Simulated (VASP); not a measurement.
Here is a VASP 6.6.1 calculation.

INCAR

```
SYSTEM = Mg3ZrN
PREC = Accurate ; ENCUT = 600
EDIFF = 1E-6 ; ISMEAR = 0
SIGMA = 0.2 ; LREAL = .FALSE.
LASPH = .TRUE. ; NELM = 120
ALGO = Normal ; ISIF = 2
LWAVE = .FALSE. ; LCHARG = .FALSE.
GGA = PE ; NBANDS = 34
GGA_COMPAT = .FALSE.
```

Contents of KPOINTS:

```
regular mesh
0
G
  3 3 3
  0 0 0
```

Contents of POSCAR:

```
Mg3ZrN
1.0
    7.8900140168      0.0000000000      0.0000000000
   -3.9450070084      6.8329525748      0.0000000000
    0.0000000000      0.0000000000      4.3591056620
Mg Zr N
6 2 2
Direct
    0.2113600916      0.4227201832      0.2500000000
    0.7886399084      0.2113600916      0.7500000000
    0.5772798168      0.7886399084      0.2500000000
    0.7886399084      0.5772798168      0.7500000000
    0.2113600916      0.7886399084      0.2500000000
    0.4227201832      0.2113600916      0.7500000000
    0.0000000000      0.0000000000      0.0000000000
    0.0000000000      0.0000000000      0.5000000000
    0.3333333333      0.6666666667      0.7500000000
    0.6666666667      0.3333333333      0.2500000000
```

Potentials or basis: VASP PAW PBE potentials, release 64 (Mg, Zr_sv, N).

Command:

```bash
$ cat potpaw_PBE.64/Mg/POTCAR potpaw_PBE.64/Zr_sv/POTCAR potpaw_PBE.64/N/POTCAR > POTCAR
$ mpirun -np 1 vasp_std > vasp.out
```

Task: What does it give for the band gap on the k mesh?

Result: Zero (bands 23 and 24 overlap by 0.45 eV).

Task: Predict the pressure.

Result: 0.1 GPa.

Forces on the atoms (eV/Å):
```
Mg   0.000  0.003  0.000
Mg  -0.002  0.001  0.000
Mg  -0.002 -0.001  0.000
Mg   0.000 -0.003  0.000
Mg   0.002 -0.001  0.000
Mg   0.002  0.001  0.000
Zr   0.000  0.000  0.000
Zr   0.000  0.000  0.000
N    0.000  0.000  0.000
N    0.000  0.000  0.000
```

Caveat: the k points lie up to 0.48 Å⁻¹ apart.

Timing: the PBE single point behind this (10 atoms in its input) took 1.9 min of wall time on one MPI rank of Intel Xeon (Emerald Rapids). The host was shared, so the time is rough.
